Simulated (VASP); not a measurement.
# In16H (a cell with a defect) in VASP: single point with PBE

Aim: the single point of In16H (a cell with a defect) with PBE.

Everything below comes from runs of VASP 6.6.1. Logs are shortened: lines on timing, memory, paths and dates and some standing lists are left out, and cuts for length are marked.

**1. The cell of the first run**

The cell holds a defect, 17 atoms: a = 8.296 Å, b = 8.296 Å, c = 8.296 Å, α = 109.45°, β = 109.45°, γ = 109.51°.

**2. Single point, PBE**

INCAR reads:

```
PREC     = Accurate       # precision mode
ENCUT    = 400            # plane-wave cutoff, eV
EDIFF    = 1E-6           # SCF threshold, eV
ISMEAR   = 0              # smearing method
SIGMA    = 0.1            # smearing width, eV
LREAL    = F              # projectors in reciprocal space
LASPH    = T              # aspherical terms in the spheres
NELM     = 120            # most SCF steps
ALGO     = Normal         # electronic algorithm
ISIF     = 2              # what is computed and relaxed
LWAVE    = F              # write WAVECAR
LCHARG   = F              # write CHGCAR
GGA      = PE             # functional
NBANDS   = 118            # bands
GGA_COMPAT= F
```

KPOINTS reads:

```
Automatic mesh
0
Gamma
  4 4 4
  0.5 0.5 0.5
```

POSCAR reads:

```
In16H
1.0
    6.7754602306      0.0000000000     -4.7878627362
   -6.7754602306      0.0000000000     -4.7878627362
    0.0000000000      6.7754602306      4.7878627362
In H
16 1
Direct
    0.2422649870      0.7494916378     -0.0005220310
    0.5070944424      0.5070813068      0.0074505640
    0.7494755221      0.2422503473     -0.0005254256
   -0.0001450116      0.7331538095      0.2499059757
    0.2505817657      0.4929679571      0.2500481063
    0.7494462103      0.7494593459      0.4922751941
   -0.0000187050     -0.0000328738     -0.0167815906
    0.4929360701      0.2505847103      0.2500398412
    0.7331489736     -0.0000927297      0.2499718015
    0.0000771756      0.4929335848      0.5006074694
    0.5071312011      0.7575013519      0.7571301174
    0.2663367053      0.2663535307      0.5162751874
    0.7574874877      0.5070709931      0.7570846593
    0.4928998639      0.0000704640      0.5005966952
    0.0000255042      0.2505743883      0.7429009733
    0.2505633592      0.0000329241      0.7429036300
    1.0005068229      1.0006290286      1.2506406519
```

Potentials or basis: VASP PAW PBE potentials, release 64 (In_d, H).

The run is started by

```console
$ cat potpaw_PBE.64/In_d/POTCAR potpaw_PBE.64/H/POTCAR > POTCAR
$ mpirun -np 1 vasp_std > vasp.out
```

OUTCAR:

```text
PREC = Accurate
   ENCUT = 400
   EDIFF = 1E-6
   ISMEAR = 0
   LREAL = F
   LASPH = T
   NELM = 120
   ISIF = 2
   GGA = PE

 ion  position               nearest neighbor table
   1  0.242  0.749  0.999-  13 3.28   9 3.33   4 3.34   7 3.34  15 3.38  10 3.38   8 3.39  14 3.40
                             5 3.44  16 3.44  11 3.44   2 3.44
   2  0.507  0.507  0.007-   6 3.28  12 3.33   4 3.34   9 3.34   8 3.38   5 3.38  11 3.39  13 3.39
                            16 3.44  15 3.44   3 3.44   1 3.44
   3  0.749  0.242  0.999-  11 3.28   4 3.33   9 3.34   7 3.34  16 3.38  14 3.38   5 3.39  10 3.40
                             8 3.44  15 3.44  13 3.44   2 3.44
   4  1.000  0.733  0.250-  17 2.22   3 3.33  10 3.33   5 3.33   2 3.34   6 3.34   1 3.34  13 3.34
                            14 3.34  16 3.34  12 3.61   7 3.61   9 3.61
   5  0.251  0.493  0.250-   8 3.28   4 3.33  12 3.34   7 3.34   6 3.38   2 3.38  10 3.39   3 3.39
                             1 3.44  14 3.44  11 3.44  15 3.44
   6  0.749  0.749  0.492-   2 3.28   7 3.33   9 3.34   4 3.34   5 3.38   8 3.38  15 3.39  16 3.39
                            11 3.44  13 3.44  10 3.44  14 3.44
   7  1.000  1.000  0.983-  17 2.22  16 3.33  15 3.33   6 3.33  11 3.34  13 3.34   1 3.34   3 3.34
                             8 3.34   5 3.34  12 3.61   4 3.61   9 3.61
   8  0.493  0.251  0.250-   5 3.28   9 3.33  12 3.34   7 3.34   6 3.38   2 3.38  14 3.39   1 3.39
                             3 3.44  10 3.44  13 3.44  16 3.44
   9  0.733  1.000  0.250-  17 2.21  14 3.33   1 3.33   8 3.33   6 3.34   3 3.34   2 3.34  11 3.34
                            10 3.34  15 3.34  12 3.61   7 3.61   4 3.61
  10  0.000  0.493  0.501-  15 3.28   4 3.33  12 3.34   9 3.34   1 3.38  13 3.38   5 3.39   3 3.40
                            11 3.44  16 3.44   8 3.44   6 3.44
  11  0.507  0.758  0.757-   3 3.28  12 3.33   7 3.34   9 3.34  14 3.38  16 3.38   2 3.39  13 3.39
                            10 3.44   6 3.44   1 3.44   5 3.44
  12  0.266  0.266  0.516-  17 2.20  11 3.33  13 3.33   2 3.33   8 3.34   5 3.34  15 3.34  16 3.34
                            10 3.34  14 3.34   9 3.61   4 3.61   7 3.61
  13  0.757  0.507  0.757-   1 3.28  12 3.33   7 3.34   4 3.34  10 3.38  15 3.38   2 3.39  11 3.39
                            14 3.44   6 3.44   8 3.44   3 3.44
  14  0.493  0.000  0.501-  16 3.28   9 3.33  12 3.34   4 3.34   3 3.38  11 3.38   8 3.39   1 3.40
                            13 3.44   5 3.44  15 3.44   6 3.44
  15  0.000  0.251  0.743-  10 3.28   7 3.33  12 3.34   9 3.34   1 3.38  13 3.38   6 3.39  16 3.40
                             2 3.44  14 3.44   3 3.44   5 3.44
  16  0.251  0.000  0.743-  14 3.28   7 3.33  12 3.34   4 3.34   3 3.38  11 3.38   6 3.39  15 3.40
                             2 3.44  10 3.44   1 3.44   8 3.44
  17  0.001  0.001  0.251-  12 2.20   9 2.21   4 2.22   7 2.22

  LATTYP: Found a body centered tetragonal cell.
 ALAT       =     9.5819477494
 C/A-ratio  =     0.9993506250

  Lattice vectors:

 A1 = (   6.7754602306,   0.0000000000,  -4.7878627362)
 A2 = (  -6.7754602306,   0.0000000000,  -4.7878627362)
 A3 = (   0.0000000000,   6.7754602306,   4.7878627362)

Analysis of symmetry for initial positions (statically):
[... 172 lines left out ...]
   IALGO  =     38    algorithm
   IMIX   =      4    mixing-type and parameters
     AMIX     =   0.40;   BMIX     =  1.00
     AMIX_MAG =   1.60;   BMIX_MAG =  1.00
  volume/ion in A,a.u.               =      25.86       174.50
  Fermi-wavevector in a.u.,A,eV,Ry     =   1.277734  2.414567 22.212933  1.632605
  Thomas-Fermi vector in A             =   2.410317
   LORBIT       =      0    0 simple, 1 ext, 2 COOP (PROOUT), +10 PAW based schemes
   GGA     = PE    functional components
   LHFCALC =     F    Hartree Fock is set to
   AEXX    =    0.0000 exact exchange contribution
   IVDW    =     0    specifies the selected vdW correction
   LEPSILON=     F    determine dielectric tensor
   LRPA    =     F    only Hartree local field effects (RPA)
 non-spin polarized calculation
 Gauss-broadening in eV      SIGMA  =   0.10
  energy-cutoff  :      400.00
  volume of cell :      439.59
 maximum number of plane-waves:      8027
 NGX is ok and might be reduce to    54

 number of electron     209.0000202 magnetization

 Free energy of the ion-electron system (eV)
  ---------------------------------------------------
  ext. energy  EPLUGINS =         0.00000000
  ---------------------------------------------------
  free energy    TOTEN  =       -43.29006444 eV

  energy without entropy =      -43.21798042  energy(sigma->0) =      -43.25402243

 E-fermi :   6.9613     XC(G=0): -10.0535

 val. band max:        6.9581063754   @ k =  -0.1250  -0.1250  -0.3750
 cond. band min:       6.9616159817   @ k =   0.1250   0.3750   0.3750
 fundamental gap:      0.0035096063
 Fermi energy:         6.9613424121

 k-point     1 :       0.1250    0.1250    0.1250
  band No.  band energies     occupation
      1      -7.7382      2.00000
      2      -7.7212      2.00000
      3      -7.7210      2.00000
      4      -7.6415      2.00000
      5      -7.6409      2.00000
      6      -7.6409      2.00000
[... 2845 lines left out ...]
    115       9.5606      0.00000
    116       9.9542      0.00000

 [... further k-points ...]

 [bands above 116 left out]

------------------------ aborting loop because EDIFF is reached ----------------------------------------

  FORCE on cell =-STRESS in cart. coord.  units (eV):
  Direction    XX          YY          ZZ          XY          YZ          ZX
  --------------------------------------------------------------------------------------
  -------------------------------------------------------------------------------------
  Total        2.0554344      2.0595533      1.9598724      0.0003338     -0.0039304     -0.0006248
  in kB        7.4914332      7.5064452      7.1431389      0.0012167     -0.0143253     -0.0022772
  external PRESSURE =       7.3803391 kB  Pullay stress =       0.0000000 kB

 VOLUME and BASIS-vectors are now :
 -----------------------------------------------------------------------------
  energy-cutoff  :      400.00
  volume of cell :      439.59
      direct lattice vectors                 reciprocal lattice vectors
     6.775460231  0.000000000 -4.787862736     0.073795725  0.073795725 -0.104430730
    -6.775460231  0.000000000 -4.787862736    -0.073795725  0.073795725 -0.104430730
     0.000000000  6.775460231  4.787862736     0.000000000  0.147591450  0.000000000

 POSITION                                       TOTAL-FORCE (eV/Angst)
 -----------------------------------------------------------------------------------
     -3.43669      6.77192      0.03697        -0.000528      0.000418      0.000018
      0.00009      0.05048     -4.82006        -0.000128      0.001105      0.000893
      3.43668      6.77190      0.03710         0.000684      0.000523     -0.000021
      1.80702      1.69323     -7.10089         0.000032      0.000215      0.000037
     -1.64228      1.69419     -2.36282         0.000803     -0.000669      0.000609
     -0.00009      3.33539     -4.81961         0.000068     -0.000064     -0.000895
[... 9 lines left out ...]
      1.69746      5.03351      2.35710         0.000162     -0.001066     -0.000037
     -0.00083      1.69821      1.19459         0.000269     -0.003157      0.002007
 -----------------------------------------------------------------------------------
    total drift:                                0.000024     -0.000043      0.000013

  FREE ENERGIE OF THE ION-ELECTRON SYSTEM (eV)
  ---------------------------------------------------
  free  energy   TOTEN  =       -43.2900644375 eV

  energy  without entropy=      -43.2179804163  energy(sigma->0) =      -43.25402243
```

OSZICAR:

```text
N       E                     dE             d eps       ncg     rms          rms(c)
DAV:   1     0.234494049040E+04    0.23449E+04   -0.82581E+04  7552   0.208E+03
DAV:   2     0.315586824486E+03   -0.20294E+04   -0.20086E+04  7552   0.589E+02
DAV:   3    -0.166219989398E+02   -0.33221E+03   -0.32182E+03  7706   0.247E+02
DAV:   4    -0.428623777387E+02   -0.26240E+02   -0.25104E+02  8588   0.714E+01
DAV:   5    -0.438891934022E+02   -0.10268E+01   -0.10181E+01 10492   0.121E+01    0.108E+01
DAV:   6    -0.433543905110E+02    0.53480E+00   -0.15308E+00  9568   0.745E+00    0.408E+00
DAV:   7    -0.432868788590E+02    0.67512E-01   -0.78159E-01  8770   0.617E+00    0.136E+00
DAV:   8    -0.432906343193E+02   -0.37555E-02   -0.16074E-01  8832   0.316E+00    0.664E-01
DAV:   9    -0.432896998519E+02    0.93447E-03   -0.17260E-02 11430   0.594E-01    0.360E-01
DAV:  10    -0.432900911913E+02   -0.39134E-03   -0.44139E-03 10662   0.222E-01    0.139E-01
DAV:  11    -0.432900443473E+02    0.46844E-04   -0.55893E-04  9246   0.280E-01    0.752E-02
DAV:  12    -0.432900632672E+02   -0.18920E-04   -0.22846E-04 10718   0.108E-01    0.162E-02
DAV:  13    -0.432900642235E+02   -0.95626E-06   -0.42993E-05  8134   0.318E-02    0.103E-02
DAV:  14    -0.432900644375E+02   -0.21402E-06   -0.91709E-06  5478   0.115E-02
   1 F= -.43290064E+02 E0= -.43254022E+02  d E =-.720840E-01
```

stdout:

```text
POSCAR found type information on POSCAR InH
 POSCAR found :  2 types and      17 ions
 scaLAPACK will be used
 -----------------------------------------------------------------------------
|                                                                             |
|                                                                             |
|     You have a (more or less) 'large supercell' and for larger cells it     |
|     might be more efficient to use real-space projection operators.         |
|     Therefore, try LREAL= Auto in the INCAR file.                           |
|     Mind: For very accurate calculation, you might also keep the            |
|     reciprocal projection scheme (i.e. LREAL=.FALSE.).                      |
|                                                                             |
 -----------------------------------------------------------------------------

 LDA part: xc-table for (Slater+PW92), standard interpolation
 POSCAR, INCAR and KPOINTS ok, starting setup
 FFT: planning ... GRIDC
 FFT: planning ... GRID_SOFT
 FFT: planning ... GRID
 WAVECAR not read
 entering main loop
```

Run time: 35 min. Hardware: 1 thread of Oxide Virtual Turin-like, shared host; peak memory 0.84 GiB.

What came out:

- Free energy: -43.2901 eV
- Pressure: 0.7 GPa
- Largest force: 0.006 eV/Å
- Band gap on the k mesh: zero (an odd number of electrons rules out a gap without spin polarisation)

Forces in eV/Å, atoms in the order of the input:
```
In  -0.001  0.000  0.000
In   0.000  0.001  0.001
In   0.001  0.001  0.000
In   0.000  0.000  0.000
In   0.001 -0.001  0.001
In   0.000  0.000 -0.001
In   0.000  0.000  0.000
In  -0.001 -0.001  0.000
In   0.000  0.000  0.000
In   0.000  0.000  0.001
In  -0.001  0.000 -0.001
In   0.000  0.005 -0.003
In   0.001  0.000 -0.001
In   0.000  0.000  0.001
In   0.000 -0.001  0.000
In   0.000 -0.001  0.000
H    0.000 -0.003  0.002
```

Levels at points of the mesh, in eV from the Fermi level:
```csv
k point,band 103,band 104,band 105,band 106,band 107,band 108,band 109,band 110
"(0.12, 0.12, 0.12)",-0.07,0.21,0.23,0.23,0.29,0.29,1.50,1.94
```

Caveat: spin-orbit coupling is left out, which moves the levels of the heavy elements.
